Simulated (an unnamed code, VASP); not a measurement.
Two plane-wave programs on InSe

```
In Se
1.0
     2.06000    1.18934    8.56617
    -2.06000    1.18934    8.56617
     0.00000   -2.37868    8.56617
In Se
2 2
Direct
  0.00000 0.00000 0.00000
  0.11220 0.11220 0.11220
  0.61550 0.61550 0.61550
  0.83000 0.83000 0.83000
```

Change from the starting cell: strain +0.030 along x and y, +0.030 along z, atoms carried along.

Alike in both runs: task single point; functional PBEsol; dispersion D3(BJ); k mesh 12 × 12 × 12; occupations gaussian, width 0.03 eV; no spin polarisation.

```csv
,VASP,unnamed code
version,VASP 6.6.1,unnamed code
potentials or method,"VASP PAW PBE potentials, release 64 (In_d, Se)","scalar-relativistic, plane waves, PAW"
plane-wave cutoff (eV),520,420
valence electrons in the cell,38,58
```

|  | VASP | unnamed code | unnamed code less VASP |
| --- | --- | --- | --- |
| gap on the k mesh at the Fermi level (eV) | 0.10 | 0.10 | +0.009 |
| least direct gap on the mesh (eV) | 0.10 | 0.10 | +0.009 |
| pressure (GPa) | -4.9 | -4.9 | -0.03 |
| traceless stress, the component that is largest in VASP (GPa) | -0.22 | -0.21 | +0.006 |
| rms of the force components (eV/Å) | 0.231 | 0.239 | +0.0078 |

VASP's potentials were made for PBE, not for PBEsol. Atom by atom the forces differ by 0.009 eV/Å (rms over components). VASP's potentials hold 38 valence electrons a cell and the unnamed code's 58, so a difference there can come from the potentials and not from the codes.

How long it took:

|  | VASP | unnamed code |
| --- | --- | --- |
| wall time | not given | 74 s |
| run on | 1 core | 1 thread |
| processor | Intel Xeon 8259CL | Arm Neoverse V1 |
| launch command | `mpirun -np 1 vasp_std > vasp.out` | `dft run input.yaml --threads 1 --pin off --max-ram 2560MiB --backend cpu --events-out ev --progress --plain --runs-dir out` |

Each time is that of a single run on a host shared with other jobs, which can slow it. A run may also have computed things that aren't shown. The unnamed code was a development build.
